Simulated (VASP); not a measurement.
# Si15C (P1) in VASP: notebook

Si15C is run at these levels: PBEsol; tasks: single point.

Everything below comes from runs of VASP 6.6.1. Logs are shortened: lines on timing, memory, paths and dates and some standing lists are left out, and cuts for length are marked.

**1. The cell of the first run**

The typed cell holds 32 atoms: a = 10.603 Å, b = 10.603 Å, c = 5.301 Å, α = 90.00°, β = 90.00°, γ = 90.00°.

**2. Single point, PBEsol**

INCAR reads:

```
ALGO = Normal
EDIFF = 1E-6
ENCUT = 520
GGA = PS
ISIF = 2
ISMEAR = -1
LASPH = T
LCHARG = T
LELF = T
LREAL = Auto
LVHAR = T
LWAVE = F
NBANDS = 86
NELM = 80
PREC = Accurate
SIGMA = 0.05
```

KPOINTS reads:

```
k-points
0
Gamma
  2 2 1
```

POSCAR reads:

```
Si15C
1.0
   10.6025210000      0.0000000000      0.0000000000
    0.0000000000     10.6025210000      0.0000000000
    0.0000000000      0.0000000000      5.3012600000
Si C
30 2
Direct
    0.0027720000      0.9923850000      0.0098960000
    0.0021990000      0.4837650000      0.9941930000
    0.5053450000      0.9947600000      0.0042850000
    0.5081430000      0.4956910000      0.0116650000
    0.1347490000      0.1246700000      0.2441430000
    0.1168730000      0.6308420000      0.2523190000
    0.6198930000      0.1048880000      0.2484370000
    0.6206740000      0.6257480000      0.2656000000
    0.2497340000      0.2395110000      0.0125950000
    0.2500960000      0.7498520000      0.0038310000
    0.7599580000      0.2509400000      0.0250490000
    0.3840740000      0.3703630000      0.2457250000
    0.3650240000      0.8742700000      0.2487320000
    0.8874660000      0.3658080000      0.2500170000
    0.8656730000      0.8704270000      0.2347390000
    0.2563770000      0.0049770000      0.4935790000
    0.2499520000      0.4990670000      0.5067460000
    0.7409300000      0.0200870000      0.4986640000
    0.7499610000      0.4968720000      0.4825290000
    0.3638330000      0.1242100000      0.7542030000
    0.3788940000      0.6241080000      0.7371250000
    0.8610920000      0.1246660000      0.7298290000
    0.8793960000      0.6134760000      0.7490170000
    0.9995090000      0.7485090000      0.4917160000
    0.4972680000      0.2392990000      0.4981250000
    0.5015570000      0.7442270000      0.5090120000
    0.1315290000      0.3736340000      0.7362700000
    0.1239470000      0.8631330000      0.7424880000
    0.6213110000      0.3796440000      0.7258590000
    0.6152500000      0.8692860000      0.7567570000
    0.7463820000      0.7500960000      0.0120940000
    0.0027650000      0.2592020000      0.4800740000
```

Potentials or basis: VASP PAW PBE potentials, release 64 (Si, C).

Launch:

```console
$ cat potpaw_PBE.64/Si/POTCAR potpaw_PBE.64/C/POTCAR > POTCAR
$ mpirun -np 1 vasp_std > vasp.out
```

OUTCAR:

```text
EDIFF = 1E-6
   ENCUT = 520
   GGA = PS
   ISIF = 2
   ISMEAR = -1
   LASPH = T
   LREAL = Auto
   NELM = 80
   PREC = Accurate

 ion  position               nearest neighbor table
   1  0.003  0.992  0.010-  15 2.28   5 2.34  28 2.35  22 2.54
   2  0.002  0.484  0.994-  14 2.21  27 2.26  23 2.30   6 2.40
   3  0.505  0.995  0.004-   7 2.12  30 2.20  13 2.35  20 2.43
   4  0.508  0.496  0.012-  12 2.24   8 2.27  29 2.29  21 2.42
   5  0.135  0.125  0.244-   9 2.12  16 2.24   1 2.34  32 2.36
   6  0.117  0.631  0.252-  24 2.17  10 2.31  17 2.40   2 2.40
[... 24 lines left out ...]
  31  0.746  0.750  0.012-  15 2.15   8 2.31  30 2.32  23 2.46
  32  0.003  0.259  0.480-  14 2.06  27 2.28   5 2.36  22 2.46

  LATTYP: Found a simple tetragonal cell.
 ALAT       =    10.6025210000
 C/A-ratio  =     0.4999999528

  Lattice vectors:

 A1 = (  10.6025210000,   0.0000000000,   0.0000000000)
 A2 = (   0.0000000000,  10.6025210000,   0.0000000000)
 A3 = (   0.0000000000,   0.0000000000,   5.3012600000)

Analysis of symmetry for initial positions (statically):
=====================================================================
 Subroutine PRICEL returns:
 Original cell was already a primitive cell.

 Routine SETGRP: Setting up the symmetry group for a
 simple tetragonal supercell.

 Subroutine GETGRP returns: Found  1 space group operations
 (whereof  1 operations were pure point group operations)
 out of a pool of 16 trial point group operations.

The static configuration has the point symmetry C_1 .

Analysis of symmetry for dynamics (positions and initial velocities):
=====================================================================
 Subroutine PRICEL returns:
 Original cell was already a primitive cell.

 Routine SETGRP: Setting up the symmetry group for a
 simple tetragonal supercell.

 Subroutine GETGRP returns: Found  1 space group operations
 (whereof  1 operations were pure point group operations)
 out of a pool of 16 trial point group operations.

The dynamic configuration has the point symmetry C_1 .

 Subroutine INISYM returns: Found  1 space group operations
 (whereof  1 operations are pure point group operations),
 and found     1 'primitive' translations

----------------------------------------------------------------------------------------

                                     Primitive cell

  volume of cell :     595.9329

  direct lattice vectors                    reciprocal lattice vectors
    10.602521000  0.000000000  0.000000000     0.094317191  0.000000000  0.000000000
     0.000000000 10.602521000  0.000000000     0.000000000  0.094317191  0.000000000
     0.000000000  0.000000000  5.301260000     0.000000000  0.000000000  0.188634400

  length of vectors
    10.602521000 10.602521000  5.301260000     0.094317191  0.094317191  0.188634400

  position of ions in fractional coordinates (direct lattice)
     0.002772000  0.992385000  0.009896000
     0.002199000  0.483765000  0.994193000
     0.505345000  0.994760000  0.004285000
     0.508143000  0.495691000  0.011665000
     0.134749000  0.124670000  0.244143000
     0.116873000  0.630842000  0.252319000
[... 24 lines left out ...]
     0.746382000  0.750096000  0.012094000
     0.002765000  0.259202000  0.480074000

  ion indices of the primitive-cell ions
   primitive index   ion index
                 1           1
                 2           2
                 3           3
                 4           4
                 5           5
                 6           6
[... 24 lines left out ...]
                31          31
                32          32

----------------------------------------------------------------------------------------

 KPOINTS: k-points

Automatic generation of k-mesh.
 Grid dimensions read from file:
 generate k-points for:    2    2    1

 Generating k-lattice:

  Cartesian coordinates                     Fractional coordinates (reciprocal lattice)
     0.047158596  0.000000000  0.000000000     0.500000000  0.000000000  0.000000000
     0.000000000  0.047158596  0.000000000     0.000000000  0.500000000  0.000000000
     0.000000000  0.000000000  0.188634400     0.000000000  0.000000000  1.000000000

  Length of vectors
     0.047158596  0.047158596  0.188634400

  Shift w.r.t. Gamma in fractional coordinates (k-lattice)
     0.000000000  0.000000000  0.000000000

 Subroutine IBZKPT returns following result:
 ===========================================

 Found      4 irreducible k-points:

 Following reciprocal coordinates:
            Coordinates               Weight
  0.000000  0.000000  0.000000      1.000000
  0.500000  0.000000  0.000000      1.000000
  0.000000  0.500000  0.000000      1.000000
  0.500000  0.500000  0.000000      1.000000
   k-points           NKPTS =      4   k-points in BZ     NKDIM =      4   number of bands    NBANDS=     86
   number of dos      NEDOS =    301   number of ions     NIONS =     32
   total plane-waves  NPLWV = 256000
   dimension x,y,z NGX =    80 NGY =   80 NGZ =   40
   dimension x,y,z NGXF=   160 NGYF=  160 NGZF=   80
   ions per type =              30   2
   NGX,Y,Z   is equivalent  to a cutoff of  12.54, 12.54, 12.54 a.u.
   NGXF,Y,Z  is equivalent  to a cutoff of  25.09, 25.09, 25.09 a.u.
 SYSTEM =  unknown system
   PREC   = accura    normal or accurate (medium, high low for compatibility)
   ISTART =      0    job   : 0-new  1-cont  2-samecut
   ICHARG =      2    charge: 1-file 2-atom 10-const
   ISPIN  =      1    spin polarized calculation?
   LNONCOLLINEAR =      F non collinear calculations
   LSORBIT =      F    spin-orbit coupling
   LASPH  =      T    aspherical Exc in radial PAW
   ENCUT  =  520.0 eV  38.22 Ry    6.18 a.u.  19.71 19.71  9.86*2*pi/ulx,y,z
   NELM   =     80;   NELMIN=  2; NELMDL= -5     # of ELM steps
   EDIFF  = 0.1E-05   stopping-criterion for ELM
   LREAL  =      T    real-space projection
   EDIFFG = 0.1E-04   stopping-criterion for IOM
   NSW    =      0    number of steps for IOM
   IBRION =     -1    ionic relax: 0-MD 1-quasi-New 2-CG
   NFREE  =      0    steps in history (QN), initial steepest desc. (CG)
   ISIF   =      2    stress and relaxation
   ISYM   =      2    0-nonsym 1-usesym 2-fastsym
   POTIM  = 0.5000    time-step for ionic-motion
   TEBEG  =    0.0;   TEEND  =   0.0 temperature during run
   PSTRESS=    0.0 pullay stress
   NELECT =     128.0000    total number of electrons
   NUPDOWN=      -1.0000    fix difference up-down
   EMIN   =  10.00;   EMAX   =-10.00  energy-range for DOS
   EFERMI =   0.00;   METHOD = LEGACY
   ISMEAR =    -1;   SIGMA  =   0.05  broadening in eV -4-tet -1-fermi 0-gaus
   EFERMI_NEDOS =   21; number of points for ismear=-14 and -15
   IALGO  =     38    algorithm
   IMIX   =      4    mixing-type and parameters
     AMIX     =   0.40;   BMIX     =  1.00
     AMIX_MAG =   1.60;   BMIX_MAG =  1.00
  volume/ion in A,a.u.               =      18.62       125.67
  Fermi-wavevector in a.u.,A,eV,Ry     =   0.980420  1.852726 13.078250  0.961224
  Thomas-Fermi vector in A             =   2.111349
   LORBIT       =      0    0 simple, 1 ext, 2 COOP (PROOUT), +10 PAW based schemes
   GGA     = PS    functional components
   LHFCALC =     F    Hartree Fock is set to
   AEXX    =    0.0000 exact exchange contribution
   IVDW    =     0    specifies the selected vdW correction
   LEPSILON=     F    determine dielectric tensor
   LRPA    =     F    only Hartree local field effects (RPA)
 non-spin polarized calculation
  energy-cutoff  :      520.00
  volume of cell :      595.93
 maximum number of plane-waves:     16128
 NGX is ok and might be reduce to    80

 number of electron     128.0000001 magnetization

 Free energy of the ion-electron system (eV)
  ---------------------------------------------------
  ext. energy  EPLUGINS =         0.00000000
  ---------------------------------------------------
  free energy    TOTEN  =      -181.37307544 eV

  energy without entropy =     -181.29980025  energy(sigma->0) =     -181.33643784

 E-fermi :   6.2412     XC(G=0):  -9.7524

 val. band max:        6.1995188294   @ k =   0.0000   0.0000   0.0000
 cond. band min:       6.2815790455   @ k =   0.0000   0.0000   0.0000
 fundamental gap:      0.0820602162
 Fermi energy:         6.2412269318

 k-point     1 :       0.0000    0.0000    0.0000
  band No.  band energies     occupation
      1      -6.4161      2.00000
      2      -5.4112      2.00000
      3      -5.3458      2.00000
      4      -5.3071      2.00000
      5      -5.1319      2.00000
      6      -4.4164      2.00000
[... 68 lines left out ...]
     75       8.1689      0.00000
     76       8.2896      0.00000

 k-point     2 :       0.5000    0.0000    0.0000
  band No.  band energies     occupation
      1      -6.2116      2.00000
      2      -6.0464      2.00000
      3      -5.1884      2.00000
      4      -5.1068      2.00000
      5      -4.9826      2.00000
      6      -4.8723      2.00000
[... 68 lines left out ...]
     75       7.9425      0.00000
     76       8.0972      0.00000

 k-point     3 :       0.0000    0.5000    0.0000
  band No.  band energies     occupation
      1      -6.1800      2.00000
      2      -6.0876      2.00000
      3      -5.1909      2.00000
      4      -5.1078      2.00000
      5      -4.9737      2.00000
      6      -4.8450      2.00000
[... 68 lines left out ...]
     75       8.0240      0.00000
     76       8.1273      0.00000

 k-point     4 :       0.5000    0.5000    0.0000
  band No.  band energies     occupation
      1      -6.0050      2.00000
      2      -5.8719      2.00000
      3      -5.8054      2.00000
      4      -5.7089      2.00000
      5      -4.1995      2.00000
      6      -3.9288      2.00000
[... 68 lines left out ...]
     75       8.0825      0.00000
     76       8.1431      0.00000
 [bands above 76 left out]

------------------------ aborting loop because EDIFF is reached ----------------------------------------

  FORCE on cell =-STRESS in cart. coord.  units (eV):
  Direction    XX          YY          ZZ          XY          YZ          ZX
  --------------------------------------------------------------------------------------
  -------------------------------------------------------------------------------------
  Total        2.3567520      1.5878644     42.9833550      7.7787598      6.7522644      1.0629210
  in kB        6.3361737      4.2690044    115.5615893     20.9133477     18.1535946      2.8576840
  external PRESSURE =      42.0555891 kB  Pullay stress =       0.0000000 kB

 VOLUME and BASIS-vectors are now :
 -----------------------------------------------------------------------------
  energy-cutoff  :      520.00
  volume of cell :      595.93
      direct lattice vectors                 reciprocal lattice vectors
    10.602521000  0.000000000  0.000000000     0.094317191  0.000000000  0.000000000
     0.000000000 10.602521000  0.000000000     0.000000000  0.094317191  0.000000000
     0.000000000  0.000000000  5.301260000     0.000000000  0.000000000  0.188634400

 POSITION                                       TOTAL-FORCE (eV/Angst)
 -----------------------------------------------------------------------------------
      0.02939     10.52178      0.05246        -0.449118      0.611659     -1.421018
      0.02331      5.12913      5.27048         0.613277      1.675541      0.077317
      5.35793     10.54696      0.02272        -2.707387     -0.699716     -1.078789
      5.38760      5.25557      0.06184        -0.402110      0.817756     -1.284766
      1.42868      1.32182      1.29427        -3.860882      0.265355      2.380749
      1.23915      6.68852      1.33761         1.055106     -2.160834     -1.135208
[... 24 lines left out ...]
      7.91353      7.95291      0.06411        -0.079657      0.070392      0.017176
      0.02932      2.74819      2.54500         0.343944     -0.360823      0.323454
 -----------------------------------------------------------------------------------
    total drift:                               -0.000470      0.006363      0.015338

  FREE ENERGIE OF THE ION-ELECTRON SYSTEM (eV)
  ---------------------------------------------------
  free  energy   TOTEN  =      -181.3730754384 eV

  energy  without entropy=     -181.2998002514  energy(sigma->0) =     -181.33643784
```

Run time: 3.1 min. Hardware: 1 thread of Intel Xeon 6975P-C (Granite Rapids), shared host; peak memory 0.56 GiB.

What came out:

| Item | Value |
| --- | --- |
| Free energy | -181.3731 eV |
| Pressure | 4.2 GPa |
| Largest force | 5.350 eV/Å |
| Band gap on the k mesh | 0.08 eV |

Forces on the atoms (eV/Å):
```
Si  -0.449  0.612 -1.421
Si   0.613  1.676  0.077
Si  -2.707 -0.700 -1.079
Si  -0.402  0.818 -1.285
Si  -3.861  0.265  2.381
Si   1.055 -2.161 -1.135
Si  -0.579  4.028 -1.381
Si   2.258  1.148 -2.729
Si   0.665  2.783 -1.311
Si  -0.133 -1.092 -0.748
Si  -2.252 -1.075 -1.762
Si  -1.303  0.215  0.418
Si   1.964  0.004  0.189
Si   1.422 -0.760  3.041
Si  -2.014 -0.924 -0.412
Si  -1.556 -1.269  0.951
Si   0.587  0.511 -1.751
Si   0.716 -5.263  0.636
Si   1.196 -0.079  0.284
Si   2.124 -0.514  0.422
Si  -0.443 -0.937  2.226
Si   4.278  2.549  1.639
Si  -1.517  1.509  0.937
Si  -1.940  0.392  0.780
Si   0.279  0.012  0.347
Si  -0.897  1.383 -1.050
Si  -1.975 -2.774 -0.768
Si   0.506  1.741 -0.090
Si   0.573 -1.189  1.246
Si   3.527 -0.617  1.009
C   -0.080  0.070  0.017
C    0.344 -0.361  0.323
```

Stress tensor (GPa, compression positive):
```
 0.63  2.09  0.29
 2.09  0.43  1.82
 0.29  1.82 11.56
```

Caveat: the k points lie up to 1.19 Å⁻¹ apart, too coarse for converged energies, forces and pressures; the PAW data sets were made with another functional, which shifts forces and pressure a little. A k mesh can miss the band edges.

**3. Single point, PBEsol**

INCAR reads:

```
ALGO = Normal ; EDIFF = 1E-6
ENCUT = 520 ; GGA = PS
ISIF = 2 ; ISMEAR = -1
LASPH = T ; LCHARG = T
LELF = T ; LREAL = Auto
LVHAR = T ; LWAVE = F
NBANDS = 86 ; NELM = 100
PREC = Accurate ; SIGMA = 0.05
```

KPOINTS reads:

```
k-points
0
Gamma
  2 2 2
```

POSCAR is that of step 2.

Potentials or basis: VASP PAW PBE potentials, release 64 (Si, C).

Launch:

```console
$ cat potpaw_PBE.64/Si/POTCAR potpaw_PBE.64/C/POTCAR > POTCAR
$ mpirun -np 1 vasp_std > vasp.out
```

OUTCAR:

```text
EDIFF = 1E-6
   ENCUT = 520
   GGA = PS
   ISIF = 2
   ISMEAR = -1
   LASPH = T
   LREAL = Auto
   NELM = 100
   PREC = Accurate

 ion  position               nearest neighbor table
   1  0.003  0.992  0.010-  15 2.28   5 2.34  28 2.35  22 2.54
   2  0.002  0.484  0.994-  14 2.21  27 2.26  23 2.30   6 2.40
   3  0.505  0.995  0.004-   7 2.12  30 2.20  13 2.35  20 2.43
   4  0.508  0.496  0.012-  12 2.24   8 2.27  29 2.29  21 2.42
   5  0.135  0.125  0.244-   9 2.12  16 2.24   1 2.34  32 2.36
   6  0.117  0.631  0.252-  24 2.17  10 2.31  17 2.40   2 2.40
[... 24 lines left out ...]
  31  0.746  0.750  0.012-  15 2.15   8 2.31  30 2.32  23 2.46
[... 875 lines left out ...]
  Total       15.7271982     15.1312319     17.6825058      7.6865265      6.5176277      0.9597502
  in kB       42.2828794     40.6806125     47.5397622     20.6653766     17.5227694      2.5803071
  external PRESSURE =      43.5010847 kB  Pullay stress =       0.0000000 kB

 VOLUME and BASIS-vectors are now :
 -----------------------------------------------------------------------------
  energy-cutoff  :      520.00
  volume of cell :      595.93
      direct lattice vectors                 reciprocal lattice vectors
    10.602521000  0.000000000  0.000000000     0.094317191  0.000000000  0.000000000
     0.000000000 10.602521000  0.000000000     0.000000000  0.094317191  0.000000000
     0.000000000  0.000000000  5.301260000     0.000000000  0.000000000  0.188634400

 POSITION                                       TOTAL-FORCE (eV/Angst)
 -----------------------------------------------------------------------------------
      0.02939     10.52178      0.05246        -0.486549      0.688607     -1.460400
      0.02331      5.12913      5.27048         0.623410      1.624137      0.039441
      5.35793     10.54696      0.02272        -2.858244     -0.695193     -1.123537
      5.38760      5.25557      0.06184        -0.539437      0.799433     -1.344317
      1.42868      1.32182      1.29427        -4.042631      0.321887      2.435857
      1.23915      6.68852      1.33761         1.166685     -2.173063     -1.092866
[... 24 lines left out ...]
      7.91353      7.95291      0.06411        -0.110887      0.047675     -0.061016
      0.02932      2.74819      2.54500         0.302913     -0.461466      0.332285
 -----------------------------------------------------------------------------------
    total drift:                               -0.000423      0.006323      0.015224

  FREE ENERGIE OF THE ION-ELECTRON SYSTEM (eV)
  ---------------------------------------------------
  free  energy   TOTEN  =      -181.0322237012 eV

  energy  without entropy=     -180.9947330807  energy(sigma->0) =     -181.01347839
```

stdout:

```text
POSCAR found type information on POSCAR SiC
 POSCAR found :  2 types and      32 ions
 scaLAPACK will be used
 -----------------------------------------------------------------------------
|                                                                             |
|                                                                             |
|     You enforced a specific xc type in the INCAR file but a different       |
|     I HOPE YOU KNOW WHAT YOU ARE DOING!                                     |
|                                                                             |
 -----------------------------------------------------------------------------

 LDA part: xc-table for (Slater+PW92), standard interpolation
 POSCAR, INCAR and KPOINTS ok, starting setup
 FFT: planning ... GRIDC
 FFT: planning ... GRID_SOFT
 FFT: planning ... GRID
 WAVECAR not read
 entering main loop
```

It took 5.8 min on 1 thread of Intel Xeon 6975P-C (Granite Rapids), shared host; peak memory 0.65 GiB.

Results:

```yaml
Free_energy: -181.0322 eV
Pressure: 4.4 GPa
Largest_force: 5.577 eV/Å
Band_gap_on_the_k_mesh: 0.09 eV
```

Forces on the atoms (eV/Å):
```
Si  -0.487  0.689 -1.460
Si   0.623  1.624  0.039
Si  -2.858 -0.695 -1.124
Si  -0.539  0.799 -1.344
Si  -4.043  0.322  2.436
Si   1.167 -2.173 -1.093
Si  -0.566  4.218 -1.301
Si   2.473  1.291 -2.704
Si   0.582  2.905 -1.373
Si  -0.126 -1.122 -0.820
Si  -2.290 -1.011 -1.833
Si  -1.337  0.134  0.430
Si   2.038 -0.043  0.258
Si   1.477 -0.840  3.063
Si  -2.010 -1.020 -0.360
Si  -1.597 -1.360  0.891
Si   0.580  0.516 -1.785
Si   0.719 -5.498  0.605
Si   1.138  0.034  0.243
Si   2.258 -0.465  0.451
Si  -0.511 -0.925  2.254
Si   4.527  2.626  1.645
Si  -1.643  1.648  1.034
Si  -2.038  0.370  0.708
Si   0.292  0.027  0.284
Si  -0.910  1.426 -1.062
Si  -1.975 -2.844 -0.691
Si   0.517  1.825  0.012
Si   0.694 -1.301  1.333
Si   3.653 -0.742  0.994
C   -0.111  0.048 -0.061
C    0.303 -0.461  0.332
```

Stress tensor (GPa, compression positive):
```
4.23 2.07 0.26
2.07 4.07 1.75
0.26 1.75 4.75
```

Caveat: the k points lie up to 0.59 Å⁻¹ apart; the PAW data sets were made with another functional, which shifts forces and pressure a little. A k mesh can miss the band edges.
